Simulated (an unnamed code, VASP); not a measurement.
**Sn: VASP beside the unnamed code**

```
Sn
1.0
    -1.83781    1.83781    1.89465
     1.83781   -1.83781    1.89465
     1.83781    1.83781   -1.89465
Sn
1
Direct
  0.00000 0.00000 0.00000
```

Change from the starting cell: strain -0.030 along x and y, +0.000 along z, atoms carried along.

Alike in both runs: task single point; functional r2SCAN; k mesh 18 × 18 × 18; occupations gaussian, width 0.15 eV; no spin polarisation.

```csv
,VASP,unnamed code
version,VASP 6.6.1,unnamed code
potentials or method,"VASP PAW PBE potentials, release 64 (Sn_d)","scalar-relativistic, plane waves, PAW"
plane-wave cutoff (eV),520,500
valence electrons in the cell,14,14
```

|  | VASP | unnamed code | unnamed code less VASP |
| --- | --- | --- | --- |
| gap on the k mesh at the Fermi level (eV) | none | none | - |
| pressure (GPa) | 3.2 | 3.1 | -0.03 |
| traceless stress, the component that is largest in VASP (GPa) | 0.44 | 0.44 | +0.004 |

VASP's potentials were made for PBE, not for r2SCAN. A gap of «none» marks a metal or a gap that the smearing closes.

Run times:

|  | VASP | unnamed code |
| --- | --- | --- |
| wall time | not given | 13 s |
| run on | 1 core | 1 thread |
| processor | AMD EPYC 7R43 (Zen 3) | AMD EPYC (Zen 3) |
| launch command | `mpirun -np 1 vasp_std > vasp.out` | `dft run input.yaml --threads 1 --pin off --max-ram 2560MiB --backend cpu --events-out ev --progress --plain --runs-dir out` |

Each run was timed once on a host shared with other jobs, which can slow it. A run may also have computed things that aren't shown. The unnamed code was a development build. These times show the scale of the cost.
